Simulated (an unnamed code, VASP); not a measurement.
## Two plane-wave programs on Na2S

INCAR

```
PREC = Accurate
ENCUT = 520
EDIFF = 1E-8
ISMEAR = -1
SIGMA = 0.02
LREAL = False
LASPH = True
NELM = 100
ALGO = Normal
ISIF = 2
LWAVE = False
LCHARG = False
GGA = PE
LEFG = True
NBANDS = 52
```

KPOINTS

```
regular mesh
0
Gamma
  4 7 4
```

The input POSCAR:

```
Na2S
1.0
    6.7070000000      0.0000000000      0.0000000000
    0.0000000000      4.1200000000      0.0000000000
    0.0000000000      0.0000000000      8.0250000000
Na S
8 4
Direct
    0.1517000000      0.2500000000      0.5758000000
    0.3483000000      0.7500000000      0.0758000000
    0.6517000000      0.2500000000      0.9242000000
    0.8483000000      0.7500000000      0.4242000000
    0.0173000000      0.2500000000      0.1851000000
    0.4827000000      0.7500000000      0.6851000000
    0.5173000000      0.2500000000      0.3149000000
    0.9827000000      0.7500000000      0.8149000000
    0.2457000000      0.2500000000      0.8843000000
    0.2543000000      0.7500000000      0.3843000000
    0.7457000000      0.2500000000      0.6157000000
    0.7543000000      0.7500000000      0.1157000000
```

Input for the unnamed code:

```yaml
crystal:
  lattice:
    - [6.707, 0.0, 0.0]
    - [0.0, 4.12, 0.0]
    - [0.0, 0.0, 8.025]
  atoms:
    - { symbol: Na, position: [0.1517, 0.25, 0.5758] }
    - { symbol: Na, position: [0.3483, 0.75, 0.0758] }
    - { symbol: Na, position: [0.6517, 0.25, 0.9242] }
    - { symbol: Na, position: [0.8483, 0.75, 0.4242] }
    - { symbol: Na, position: [0.0173, 0.25, 0.1851] }
    - { symbol: Na, position: [0.4827, 0.75, 0.6851] }
    - { symbol: Na, position: [0.5173, 0.25, 0.3149] }
    - { symbol: Na, position: [0.9827, 0.75, 0.8149] }
    - { symbol: S, position: [0.2457, 0.25, 0.8843] }
    - { symbol: S, position: [0.2543, 0.75, 0.3843] }
    - { symbol: S, position: [0.7457, 0.25, 0.6157] }
    - { symbol: S, position: [0.7543, 0.75, 0.1157] }
kpoints:
  mp_grid: { grid: [4, 7, 4] }
scf:
  occupations: { method: fermi_dirac, width: 0.02 }
hamiltonian:
  xc: pbe
  pseudopotentials: { kind: paw }
output:
  forces: true
  stress: true
  populations: true
  efg:
    quadrupole_moments_barn: { Na: 0.104, S: -0.0694 }
    contact_densities: true
  write_density: true
  write_potential: true
  elf: true
  volumetric_format: npy
```

Alike in both runs: task electric field gradients; functional PBE; k mesh 4 × 7 × 4; occupations fermi-dirac, width 0.02 eV; no spin polarisation.

```csv
,VASP,unnamed code
version,VASP 6.6.1,unnamed code
potentials or method,"VASP PAW PBE potentials, release 64 (Na_pv, S)","plane-wave PAW, scalar-relativistic"
plane-wave cutoff (eV),520,420
valence electrons in the cell,80,96
```

```csv
,VASP,unnamed code,unnamed code less VASP
gap on the k mesh at the Fermi level (eV),2.66,2.67,+0.002
pressure (GPa),6.6,6.5,-0.06
"traceless stress, the component that is largest in VASP (GPa)",0.82,0.80,-0.019
rms of the force components (eV/Å),0.195,0.193,-0.0013
size of Vzz on the site where it differs most (V/Å²),10.7,9.7,-1.08
```

Atom by atom the forces differ by 0.002 eV/Å (rms over components). The functional is the same, so the differences come from potentials, cutoffs and numerics. VASP's potentials hold 80 valence electrons a cell and the unnamed code's 96, so a difference there can come from the potentials and not from the codes.

Time and hardware:

|  | unnamed code | VASP |
| --- | --- | --- |
| wall time | 23 s | not given |
| run on | 1 thread | 1 core |
| processor | Intel Xeon Platinum 8488C (Sapphire Rapids) | Intel Xeon Platinum 8259CL (Skylake/Cascade Lake) |
| launch command | `dft run input.yaml --threads 1 --pin off --max-ram 2560MiB --backend cpu --events-out ev --progress --plain --runs-dir out` | `mpirun -np 1 vasp_std > vasp.out` |

Each run was timed once on a host shared with other jobs, which can slow it. A time includes anything else that the run computed. The unnamed code was a development build. These times show the scale of the cost.
